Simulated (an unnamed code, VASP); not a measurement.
# Sr3Zn in VASP and in the unnamed code

```
Sr Zn
1.0
     5.47994    0.00000    0.00000
     0.00000    5.47994    0.00000
     0.00000    0.00000    5.47994
Sr Zn
3 1
Direct
  0.50000 0.00000 0.50000
  0.50000 0.50000 0.00000
  0.00000 0.50000 0.50000
  0.00000 0.00000 0.00000
```

Alike in both runs: task single point; functional PBE; k mesh 4 × 4 × 4; occupations gaussian, width 0.1 eV; no spin polarisation.

|  | VASP | unnamed code |
| --- | --- | --- |
| version | VASP 6.6.1 | unnamed code |
| potentials or method | VASP PAW PBE potentials, release 64 (Sr_sv, Zn) | scalar-relativistic, plane waves, PAW |
| plane-wave cutoff (eV) | 520 | 420 |
| valence electrons in the cell | 42 | 42 |

|  | VASP | unnamed code | unnamed code less VASP |
| --- | --- | --- | --- |
| gap on the k mesh at the Fermi level (eV) | none | none | - |
| pressure (GPa) | 0.0 | 0.0 | -0.03 |

A gap of «none» marks a metal or a gap that the smearing closes. With one functional, cell and mesh, what is left measures potentials, basis and numerics.

Run times:

|  | VASP | unnamed code |
| --- | --- | --- |
| wall time | not given | 0.98 s |
| run on | 1 core | 1 thread |
| processor | AMD EPYC 9R45 (Zen 5) | AMD EPYC 9B45 (Zen 5) |
| launch command | `mpirun -np 1 vasp_std > vasp.out` | `dft run input.yaml --threads 1 --pin off --max-ram 2560MiB --backend cpu --events-out ev --progress --plain --runs-dir out` |

Each run was timed once on a shared host, so it is rough. A run may also have computed things that aren't shown. The unnamed code was a development build.
